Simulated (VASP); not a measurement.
# HfTi2Si2 (P4/mmm) in VASP: further runs

Runs on HfTi2Si2. Level: PBE. Tasks: single point, relaxation of cell and atoms.

Everything below comes from runs of VASP 6.6.1. Logs are shortened: lines on timing, memory, paths and dates and some standing lists are left out, and cuts for length are marked.

## Step 1: The cell of the first run

The structure is tetragonal, space group P4/mmm (No. 123). Conventional cell: a = 5.116 Å, b = 5.116 Å, c = 5.064 Å, α = 90.00°, β = 90.00°, γ = 90.00°. Within 3.3 Å of Hf (site symmetry 4/mmm) lie 2 Si at 2.53 Å and 4 Ti at 2.56 Å. Within 3.4 Å of Ti (site symmetry mmm) lie 2 Hf at 2.56 Å and 2 Si at 2.56 Å. Within 3.4 Å of Si (site symmetry 4/mmm) lie 4 Ti at 2.56 Å. Within 3.3 Å of Si (site symmetry 4/mmm) lie 2 Hf at 2.53 Å.

The cell was generated, and may not be a known phase.

## Step 2: Single point, PBE

INCAR

```
PREC = Accurate
ENCUT = 520
EDIFF = 1E-6
ISMEAR = 0
SIGMA = 0.1
LREAL = False
LASPH = True
NELM = 60
ALGO = Fast
ISIF = 2
LWAVE = False
LCHARG = True
GGA = PE
LELF = True
LVHAR = True
NBANDS = 29
```

KPOINTS

```
Automatic mesh
0
Gamma
  8 8 8
```

POSCAR

```
HfTi2Si2
1.0
    5.1155925864      0.0000000000      0.0000000000
    0.0000000000      5.1155925864      0.0000000000
    0.0000000000      0.0000000000      5.0643783467
Hf Ti Si
1 2 2
Direct
    0.0000000000      0.0000000000      0.0000000000
    0.0000000000      0.5000000000      0.0000000000
    0.5000000000      0.0000000000      0.0000000000
    0.5000000000      0.5000000000      0.0000000000
    0.0000000000      0.0000000000      0.5000000000
```

Potentials or basis: VASP PAW PBE potentials, release 64 (Hf_pv, Ti_sv, Si).

Launch:

```console
$ cat potpaw_PBE.64/Hf_pv/POTCAR potpaw_PBE.64/Ti_sv/POTCAR potpaw_PBE.64/Si/POTCAR > POTCAR
$ mpirun -np 1 vasp_std > vasp.out
```

OUTCAR:

```text
PREC = Accurate
   ENCUT = 520
   EDIFF = 1E-6
   ISMEAR = 0
   LREAL = False
   LASPH = True
   NELM = 60
   ISIF = 2
   GGA = PE

 ion  position               nearest neighbor table
   1  0.000  0.000  0.000-   5 2.53   5 2.53   2 2.56   3 2.56   2 2.56   3 2.56
   2  0.000  0.500  0.000-   1 2.56   4 2.56   1 2.56   4 2.56
   3  0.500  0.000  0.000-   1 2.56   4 2.56   4 2.56   1 2.56
   4  0.500  0.500  0.000-   2 2.56   3 2.56   3 2.56   2 2.56
   5  0.000  0.000  0.500-   1 2.53   1 2.53

  LATTYP: Found a simple tetragonal cell.
 ALAT       =     5.1155925864
 C/A-ratio  =     0.9899886008

  Lattice vectors:

 A1 = (   5.1155925864,   0.0000000000,   0.0000000000)
 A2 = (   0.0000000000,   5.1155925864,   0.0000000000)
 A3 = (   0.0000000000,   0.0000000000,   5.0643783467)

Analysis of symmetry for initial positions (statically):
=====================================================================
 Subroutine PRICEL returns:
 Original cell was already a primitive cell.

 Routine SETGRP: Setting up the symmetry group for a
 simple tetragonal supercell.

 Subroutine GETGRP returns: Found 16 space group operations
 (whereof 16 operations were pure point group operations)
 out of a pool of 16 trial point group operations.

The static configuration has the point symmetry D_4h.

Analysis of symmetry for dynamics (positions and initial velocities):
=====================================================================
 Subroutine PRICEL returns:
 Original cell was already a primitive cell.

 Routine SETGRP: Setting up the symmetry group for a
 simple tetragonal supercell.

 Subroutine GETGRP returns: Found 16 space group operations
 (whereof 16 operations were pure point group operations)
 out of a pool of 16 trial point group operations.

The dynamic configuration has the point symmetry D_4h.

 Subroutine INISYM returns: Found 16 space group operations
 (whereof 16 operations are pure point group operations),
 and found     1 'primitive' translations

----------------------------------------------------------------------------------------

                                     Primitive cell

  volume of cell :     132.5312

  direct lattice vectors                    reciprocal lattice vectors
     5.115592586  0.000000000  0.000000000     0.195480774  0.000000000  0.000000000
     0.000000000  5.115592586  0.000000000     0.000000000  0.195480774  0.000000000
     0.000000000  0.000000000  5.064378347     0.000000000  0.000000000  0.197457601

  length of vectors
     5.115592586  5.115592586  5.064378347     0.195480774  0.195480774  0.197457601

  position of ions in fractional coordinates (direct lattice)
     0.000000000  0.000000000  0.000000000
     0.000000000  0.500000000  0.000000000
     0.500000000  0.000000000  0.000000000
     0.500000000  0.500000000  0.000000000
     0.000000000  0.000000000  0.500000000

  ion indices of the primitive-cell ions
   primitive index   ion index
                 1           1
                 2           2
                 3           3
                 4           4
                 5           5

----------------------------------------------------------------------------------------

 KPOINTS: Automatic mesh

Automatic generation of k-mesh.
 Grid dimensions read from file:
 generate k-points for:    8    8    8

 Generating k-lattice:

  Cartesian coordinates                     Fractional coordinates (reciprocal lattice)
     0.024435097  0.000000000  0.000000000     0.125000000  0.000000000  0.000000000
     0.000000000  0.024435097  0.000000000     0.000000000  0.125000000  0.000000000
     0.000000000  0.000000000  0.024682200     0.000000000  0.000000000  0.125000000

  Length of vectors
     0.024435097  0.024435097  0.024682200

  Shift w.r.t. Gamma in fractional coordinates (k-lattice)
     0.000000000  0.000000000  0.000000000

 Subroutine IBZKPT returns following result:
 ===========================================

 Found     75 irreducible k-points:

 Following reciprocal coordinates:
            Coordinates               Weight
  0.000000  0.000000  0.000000      1.000000
  0.125000  0.000000  0.000000      4.000000
  0.250000  0.000000  0.000000      4.000000
  0.375000  0.000000  0.000000      4.000000
  0.500000  0.000000  0.000000      2.000000
  0.125000  0.125000  0.000000      4.000000
[... 16 lines left out ...]
  0.375000  0.125000  0.125000     16.000000
  0.500000  0.125000  0.125000      8.000000
 [... further k-points ...]
   k-points           NKPTS =     75   k-points in BZ     NKDIM =     75   number of bands    NBANDS=     29
   number of dos      NEDOS =    301   number of ions     NIONS =      5
   total plane-waves  NPLWV =  64000
   dimension x,y,z NGX =    40 NGY =   40 NGZ =   40
   dimension x,y,z NGXF=    80 NGYF=   80 NGZF=   80
   ions per type =               1   2   2
   NGX,Y,Z   is equivalent  to a cutoff of  13.00, 13.00, 13.13 a.u.
   NGXF,Y,Z  is equivalent  to a cutoff of  26.00, 26.00, 26.26 a.u.
 SYSTEM =  unknown system
   PREC   = accura    normal or accurate (medium, high low for compatibility)
   ISTART =      0    job   : 0-new  1-cont  2-samecut
   ICHARG =      2    charge: 1-file 2-atom 10-const
   ISPIN  =      1    spin polarized calculation?
   LNONCOLLINEAR =      F non collinear calculations
   LSORBIT =      F    spin-orbit coupling
   LASPH  =      T    aspherical Exc in radial PAW
   ENCUT  =  520.0 eV  38.22 Ry    6.18 a.u.   9.51  9.51  9.42*2*pi/ulx,y,z
   NELM   =     60;   NELMIN=  2; NELMDL= -5     # of ELM steps
   EDIFF  = 0.1E-05   stopping-criterion for ELM
   LREAL  =      F    real-space projection
   EDIFFG = 0.1E-04   stopping-criterion for IOM
   NSW    =      0    number of steps for IOM
   IBRION =     -1    ionic relax: 0-MD 1-quasi-New 2-CG
   NFREE  =      0    steps in history (QN), initial steepest desc. (CG)
   ISIF   =      2    stress and relaxation
   ISYM   =      2    0-nonsym 1-usesym 2-fastsym
   POTIM  = 0.5000    time-step for ionic-motion
   TEBEG  =    0.0;   TEEND  =   0.0 temperature during run
   PSTRESS=    0.0 pullay stress
   NELECT =      42.0000    total number of electrons
   NUPDOWN=      -1.0000    fix difference up-down
   EMIN   =  10.00;   EMAX   =-10.00  energy-range for DOS
   EFERMI =   0.00;   METHOD = LEGACY
   ISMEAR =     0;   SIGMA  =   0.10  broadening in eV -4-tet -1-fermi 0-gaus
   EFERMI_NEDOS =   21; number of points for ismear=-14 and -15
   IALGO  =     68    algorithm
   IMIX   =      4    mixing-type and parameters
     AMIX     =   0.40;   BMIX     =  1.00
     AMIX_MAG =   1.60;   BMIX_MAG =  1.00
  volume/ion in A,a.u.               =      26.51       178.87
  Fermi-wavevector in a.u.,A,eV,Ry     =   1.116140  2.109198 16.949702  1.245768
  Thomas-Fermi vector in A             =   2.252751
   LORBIT       =      0    0 simple, 1 ext, 2 COOP (PROOUT), +10 PAW based schemes
   GGA     = PE    functional components
   LHFCALC =     F    Hartree Fock is set to
   AEXX    =    0.0000 exact exchange contribution
   IVDW    =     0    specifies the selected vdW correction
   LEPSILON=     F    determine dielectric tensor
   LRPA    =     F    only Hartree local field effects (RPA)
 non-spin polarized calculation
 RMM-DIIS sequential band-by-band and
 Gauss-broadening in eV      SIGMA  =   0.10
  energy-cutoff  :      520.00
  volume of cell :      132.53
 maximum number of plane-waves:      3627
 NGX is ok and might be reduce to    40

 number of electron      42.0000021 magnetization

 Free energy of the ion-electron system (eV)
  ---------------------------------------------------
  ext. energy  EPLUGINS =         0.00000000
  ---------------------------------------------------
  free energy    TOTEN  =       -31.75971140 eV

  energy without entropy =      -31.74228109  energy(sigma->0) =      -31.75099625

 E-fermi :   3.5171     XC(G=0):  -8.9494

 val. band max:        3.5007085060   @ k =   0.3750   0.0000   0.3750
 cond. band min:       3.5184418007   @ k =   0.2500   0.1250   0.1250
 fundamental gap:      0.0177332947
 Fermi energy:         3.5170837427

 k-point     1 :       0.0000    0.0000    0.0000
  band No.  band energies     occupation
      1     -53.5379      2.00000
      2     -53.5339      2.00000
      3     -30.0734      2.00000
      4     -30.0619      2.00000
      5     -29.8789      2.00000
      6     -29.8789      2.00000
[... 21 lines left out ...]
     28       5.0444      0.00000
     29       5.0599      0.00000

 k-point     2 :       0.1250    0.0000    0.0000
  band No.  band energies     occupation
      1     -53.5378      2.00000
      2     -53.5341      2.00000
      3     -30.0728      2.00000
      4     -30.0622      2.00000
      5     -29.8776      2.00000
      6     -29.8574      2.00000
[... 21 lines left out ...]
     28       5.2571      0.00000
     29       5.4273      0.00000

 k-point     3 :       0.2500    0.0000    0.0000
  band No.  band energies     occupation
      1     -53.5377      2.00000
      2     -53.5348      2.00000
      3     -30.0713      2.00000
      4     -30.0631      2.00000
      5     -29.8743      2.00000
      6     -29.8039      2.00000
[... 21 lines left out ...]
     28       5.6388      0.00000
     29       5.7434      0.00000

 k-point     4 :       0.3750    0.0000    0.0000
  band No.  band energies     occupation
      1     -53.5375      2.00000
      2     -53.5355      2.00000
      3     -30.0692      2.00000
      4     -30.0645      2.00000
      5     -29.8709      2.00000
      6     -29.7474      2.00000
[... 597 lines left out ...]
     28       5.4927      0.00000
     29       5.6027      0.00000

 k-point    23 :       0.3750    0.1250    0.1250
  band No.  band energies     occupation
      1     -53.5375      2.00000
      2     -53.5357      2.00000
      3     -30.0689      2.00000
      4     -30.0646      2.00000
      5     -29.8496      2.00000
      6     -29.7465      2.00000
[... 21 lines left out ...]
     28       5.5137      0.00000
     29       5.7601      0.00000

 k-point    24 :       0.5000    0.1250    0.1250
  band No.  band energies     occupation
      1     -53.5373      2.00000
      2     -53.5360      2.00000
      3     -30.0674      2.00000
      4     -30.0659      2.00000
      5     -29.8481      2.00000
      6     -29.7267      2.00000
[... 21 lines left out ...]
     28       5.1896      0.00000
     29       5.3340      0.00000

 [... further k-points ...]

------------------------ aborting loop because EDIFF is reached ----------------------------------------

  FORCE on cell =-STRESS in cart. coord.  units (eV):
  Direction    XX          YY          ZZ          XY          YZ          ZX
  --------------------------------------------------------------------------------------
  -------------------------------------------------------------------------------------
  Total       -0.0956490     -0.0956490      0.1799213      0.0000000     -0.0000000     -0.0000000
  in kB       -1.1563066     -1.1563066      2.1750798      0.0000000     -0.0000000     -0.0000000
  external PRESSURE =      -0.0458445 kB  Pullay stress =       0.0000000 kB

 VOLUME and BASIS-vectors are now :
 -----------------------------------------------------------------------------
  energy-cutoff  :      520.00
  volume of cell :      132.53
      direct lattice vectors                 reciprocal lattice vectors
     5.115592586  0.000000000  0.000000000     0.195480774  0.000000000  0.000000000
     0.000000000  5.115592586  0.000000000     0.000000000  0.195480774  0.000000000
     0.000000000  0.000000000  5.064378347     0.000000000  0.000000000  0.197457601

 POSITION                                       TOTAL-FORCE (eV/Angst)
 -----------------------------------------------------------------------------------
      0.00000      0.00000      0.00000         0.000000      0.000000      0.000000
      0.00000      2.55780      0.00000         0.000000      0.000000      0.000000
      2.55780      0.00000      0.00000         0.000000      0.000000      0.000000
      2.55780      2.55780      0.00000         0.000000      0.000000      0.000000
      0.00000      0.00000      2.53219         0.000000      0.000000      0.000000
 -----------------------------------------------------------------------------------
    total drift:                               -0.000000      0.000000     -0.000000

  FREE ENERGIE OF THE ION-ELECTRON SYSTEM (eV)
  ---------------------------------------------------
  free  energy   TOTEN  =       -31.7597114010 eV

  energy  without entropy=      -31.7422810921  energy(sigma->0) =      -31.75099625
```

It took 7.7 min on 1 thread of Intel Xeon 6975P-C (Granite Rapids), shared host; peak memory 0.44 GiB.

What came out:

| Quantity | Value |
| --- | --- |
| Free energy | -31.7597 eV |
| Pressure | 0.0 GPa |
| Band gap on the k mesh | zero (bands 21 and 22 overlap by 0.96 eV) |

Caveat: spin-orbit coupling is left out, which moves the levels of the heavy elements.

## Step 3: Relaxation of cell and atoms, PBE

This run uses another cell than the first one, of 26.35 Å³/atom.

INCAR

```
PREC = Accurate
ENCUT = 600
EDIFF = 1E-7
ISMEAR = 0
SIGMA = 0.1
LREAL = False
LASPH = True
NELM = 80
ALGO = Fast
ISIF = 3
LWAVE = False
LCHARG = False
GGA = PE
IBRION = 2
NSW = 100
EDIFFG = -0.01
```

KPOINTS is that of step 2.

Edit POSCAR of step 2 so:

```diff
@@ -2,5 +2,5 @@
 1.0
-    5.1155925864      0.0000000000      0.0000000000
-    0.0000000000      5.1155925864      0.0000000000
-    0.0000000000      0.0000000000      5.0643783467
+    5.0984330855      0.0000000000      0.0000000000
+    0.0000000000      5.0984330855      0.0000000000
+    0.0000000000      0.0000000000      5.0690865274
 Hf Ti Si
```

Potentials or basis: VASP PAW PBE potentials, release 64 (Hf_pv, Ti_sv, Si).

Launch:

```console
$ cat potpaw_PBE.64/Hf_pv/POTCAR potpaw_PBE.64/Ti_sv/POTCAR potpaw_PBE.64/Si/POTCAR > POTCAR
$ mpirun -np 1 vasp_std > vasp.out
```

Run time: 27 min. Hardware: 1 thread of Intel Xeon 6975P-C (Granite Rapids), shared host; peak memory 0.51 GiB.

It converged, with:

```
Free energy                           : -31.7597 eV
Relaxed volume                        : 26.51 Å³/atom
Relaxed cell                          : a = 5.113 Å, b = 5.113 Å, c = 5.070 Å, α = 90.00°, β = 90.00°, γ = 90.00°
Space group after relaxing (to 0.1 Å) : P4/mmm (No. 123)
Energy gained by relaxing             : 0.4 meV/atom
Ionic steps                           : 4
Pressure after relaxing               : 0.0 GPa
Band gap on the k mesh                : zero (bands 21 and 22 overlap by 0.96 eV)
```

The path:
| step | energy change (eV) | largest force (eV/Å) | pressure (GPa) | volume (Å³) |
| --- | --- | --- | --- | --- |
| 1 | 0.0000 | 0.0000 | 0.37 | 131.77 |
| 2 | -0.0015 | 0.0000 | -0.17 | 132.93 |
| 3 | -0.0018 | 0.0000 | -0.05 | 132.67 |
| 4 | -0.0018 | 0.0000 | 0.01 | 132.54 |

Final structure:
```cif
data_structure
_symmetry_space_group_name_H-M 'P 1'
_symmetry_Int_Tables_number 1
_cell_length_a 5.1127
_cell_length_b 5.1127
_cell_length_c 5.0703
_cell_angle_alpha 90.000
_cell_angle_beta 90.000
_cell_angle_gamma 90.000
_cell_volume 132.54
loop_
_atom_site_label
_atom_site_type_symbol
_atom_site_fract_x
_atom_site_fract_y
_atom_site_fract_z
_atom_site_occupancy
Hf1 Hf 0.00000 0.00000 0.00000 1
Ti1 Ti 0.00000 0.50000 0.00000 1
Ti2 Ti 0.50000 0.00000 0.00000 1
Si1 Si 0.50000 0.50000 0.00000 1
Si2 Si 0.00000 0.00000 0.50000 1
```

Levels at points of the mesh, in eV from the Fermi level:
| k point | band 19 | band 20 | band 21 | band 22 | band 23 | band 24 |
| --- | --- | --- | --- | --- | --- | --- |
| (0.00, 0.00, 0.00) | -1.15 | -1.15 | -0.93 | 0.63 | 0.70 | 0.93 |
| (0.50, 0.00, 0.00) | -0.96 | -0.80 | -0.57 | 0.62 | 0.76 | 0.88 |
| (0.50, 0.50, 0.00) | -0.92 | 0.09 | 0.55 | 0.55 | 0.69 | 0.69 |
| (0.00, 0.00, 0.50) | -1.48 | -0.71 | -0.71 | -0.40 | 0.80 | 0.80 |
| (0.50, 0.00, 0.50) | -1.31 | 0.00 | 0.24 | 0.46 | 0.68 | 0.78 |
| (0.50, 0.50, 0.50) | -1.69 | 0.48 | 0.49 | 0.49 | 0.68 | 0.94 |

Caveat: spin-orbit coupling is left out, which moves the levels of the heavy elements.
